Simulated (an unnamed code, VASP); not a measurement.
# One calculation of MoS2, two programs

File INCAR:

```
SYSTEM = MoS2
PREC = Accurate
ENCUT = 520
EDIFF = 1E-6
ISMEAR = 0
SIGMA = 0.05
LREAL = .False.
LASPH = .True.
NELM = 80
ALGO = Normal
ISIF = 2
LWAVE = .False.
LCHARG = .False.
GGA = PE
IVDW = 12
NBANDS = 35
```

Contents of KPOINTS:

```
Automatic mesh
0
Gamma
  12 12 4
  0 0 0
```

Contents of POSCAR:

```
MoS2
1.0
    3.1493579417      0.0000000000      0.0000000000
   -1.5746789709      2.7274239831      0.0000000000
    0.0000000000      0.0000000000     12.0917670417
Mo S
2 4
Direct
    0.3333333333      0.6666666667      0.2500000000
    0.6666666667      0.3333333333      0.7500000000
    0.3133511082      0.6267022164      0.6254588542
    0.6466844416      0.2933688831      0.1254588542
    0.3533155584      0.7066311169      0.8745411458
    0.6866488918      0.3732977836      0.3745411458
```

Input for the unnamed code:

```yaml
crystal:
  lattice:
    - [3.1493579417, 0.0, 0.0]
    - [-1.5746789709, 2.7274239831, 0.0]
    - [0.0, 0.0, 12.0917670417]
  atoms:
    - { symbol: Mo, position: [0.3333333333, 0.6666666667, 0.25] }
    - { symbol: Mo, position: [0.6666666667, 0.3333333333, 0.75] }
    - { symbol: S, position: [0.3133511082, 0.6267022164, 0.6254588542] }
    - { symbol: S, position: [0.6466844416, 0.2933688831, 0.1254588542] }
    - { symbol: S, position: [0.3533155584, 0.7066311169, 0.8745411458] }
    - { symbol: S, position: [0.6866488918, 0.3732977836, 0.3745411458] }
basis:
  ecutwfc: 420
kpoints:
  mp_grid: { grid: [12, 12, 4] }
hamiltonian:
  xc: pbe
  pseudopotentials: { kind: paw, paw: { folder: soft_1 } }
  dispersion: d3bj
scf:
  occupations: { method: gaussian, width: 0.05 }
output:
  forces: true
  stress: true
  eigenvalues: true
```

Change from the starting cell: mode 10 frozen in at -0.109 Å and mode 16 at +0.060 Å (largest displacements).

Alike in both runs: task single point; functional PBE; dispersion D3(BJ); k mesh 12 × 12 × 4; occupations gaussian, width 0.05 eV; no spin polarisation.

|  | VASP | unnamed code |
| --- | --- | --- |
| version | VASP 6.6.1 | unnamed code |
| potentials or method | VASP PAW PBE potentials, release 64 (Mo_sv, S) | scalar-relativistic, plane waves, PAW |
| plane-wave cutoff (eV) | 520 | 420 |
| valence electrons in the cell | 52 | 52 |

|  | VASP | unnamed code | unnamed code less VASP |
| --- | --- | --- | --- |
| gap on the k mesh at the Fermi level (eV) | 0.70 | 0.68 | -0.020 |
| least direct gap on the mesh (eV) | 1.58 | 1.58 | -0.004 |
| pressure (GPa) | 7.1 | 7.3 | +0.21 |
| traceless stress, the component that is largest in VASP (GPa) | -10.65 | -10.70 | -0.048 |
| rms of the force components (eV/Å) | 0.878 | 0.887 | +0.0093 |

Atom by atom the forces differ by 0.010 eV/Å (rms over components).

How long it took:

|  | unnamed code | VASP |
| --- | --- | --- |
| wall time | 32 s | not given |
| run on | 2 threads | 1 core |
| processor | Arm Neoverse N1 | Intel Xeon 8259CL |
| launch command | `dft run input.yaml --threads 2 --pin off --max-ram 4096MiB --backend cpu --events-out ev --progress --plain --runs-dir out` | `mpirun -np 1 vasp_std > vasp.out` |

Each run was timed once on a shared host, so it is rough. A time includes anything else that the run computed. The unnamed code was a development build.
